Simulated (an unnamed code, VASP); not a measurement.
**Mn3Si in VASP and in the unnamed code**

```xyz
4
Lattice="0.0000 2.8610 2.8610 2.8610 0.0000 2.8610 2.8610 2.8610 0.0000" Properties=species:S:1:pos:R:3 pbc="T T T"
Mn    2.8610    2.8610    2.8610
Mn    1.4305    1.4305    1.4305
Mn    4.2915    4.2915    4.2915
Si    0.0000    0.0000    0.0000
```

Alike in both runs: task single point; functional LDA; k mesh 16 × 16 × 16; occupations gaussian, width 0.05 eV; collinear spin.

|  | VASP | unnamed code |
| --- | --- | --- |
| version | VASP 6.6.1 | unnamed code |
| potentials or method | VASP PAW LDA potentials, release 64 (Mn_pv, Si) | scalar-relativistic, plane waves, PAW |
| plane-wave cutoff (eV) | 520 | 420 |
| valence electrons in the cell | 43 | 49 |

The unnamed code gave:

```
gap on the k mesh at the Fermi level (eV)                     : none
pressure (GPa)                                                : -23.1
net moment per atom (μB)                                      : 0.26
size of the moment on the site where the two differ most (μB) : 2.40
```

Question: Estimate VASP's values.

Answer: gap on the k mesh at the Fermi level (eV): none; pressure (GPa): -23.8; net moment per atom (μB): 0.26; size of the moment on the site where the two differ most (μB): 2.32.

LDA's correlation is that of Perdew and Zunger in VASP and of Perdew and Wang (1992) in the unnamed code. Site moments also hang on the region over which each program counts them. A gap of «none» marks a metal or a gap that the smearing closes. VASP's potentials hold 43 valence electrons a cell and the unnamed code's 49, so a difference there can come from the potentials and not from the codes.

Time and hardware:

|  | VASP | unnamed code |
| --- | --- | --- |
| wall time | not given | 46 s |
| run on | 1 core | 2 threads |
| processor | Intel Xeon 8259CL | Arm Neoverse N1 |
| launch command | `mpirun -np 1 vasp_std > vasp.out` | `dft run input.yaml --threads 2 --pin off --max-ram 6144MiB --backend cpu --events-out ev --progress --plain --runs-dir out` |

Each run was timed once on a host shared with other jobs, which can slow it. A run may also have computed things that aren't shown. The unnamed code was a development build.
